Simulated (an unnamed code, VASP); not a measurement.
**HfO2 in VASP and in the unnamed code**

```
Hf O
1.0
    -4.03408    4.03408    2.96454
     4.03408   -4.03408    2.96454
     4.03408    4.03408   -2.96454
Hf O
2 4
Direct
  0.25000 0.75000 0.50000
  0.75000 0.25000 0.50000
  0.16361 0.50000 0.66361
  0.50000 0.16361 0.66361
  0.50000 0.83639 0.33639
  0.83639 0.50000 0.33639
```

Alike in both runs: task relaxation of cell and atoms; functional PBE; k mesh 6 × 6 × 6; occupations gaussian, width 0.02 eV; no spin polarisation.

```csv
,VASP,unnamed code
version,VASP 6.6.1,unnamed code
potentials or method,"VASP PAW PBE potentials, release 64 (Hf_pv, O)","scalar-relativistic, plane waves, PAW"
plane-wave cutoff (eV),600,420
valence electrons in the cell,44,76
```

```csv
,VASP,unnamed code,unnamed code less VASP
"gap on the k mesh at the Fermi level, each at its own relaxed structure (eV)",3.80,3.88,+0.081
relaxed volume (Å³/atom),38.73,43.91,+5.187
relaxed length of the cell vector where the two differ most in proportion (Å),6.929,7.296,+0.3666
```

One of these differences is far larger than is usual between the two programs; its cause wasn't traced. VASP's potentials hold 44 valence electrons a cell and the unnamed code's 76, so a difference there can come from the potentials and not from the codes.

Spin-orbit coupling is off throughout. Noted on VASP's run: the volume moved by over 15 %.

Time and hardware:

- unnamed code: 245 s of wall time on 1 thread of an Intel Xeon 6975P-C (Granite Rapids), started by `dft run input.yaml --threads 1 --pin off --max-ram 2560MiB --backend cpu --events-out ev --progress --plain --runs-dir out`.

Each time is that of a single run on a shared host, so it is rough. The unnamed code's time covers its whole relaxation, of 27 steps. The unnamed code was a development build. These times show the scale of the cost.
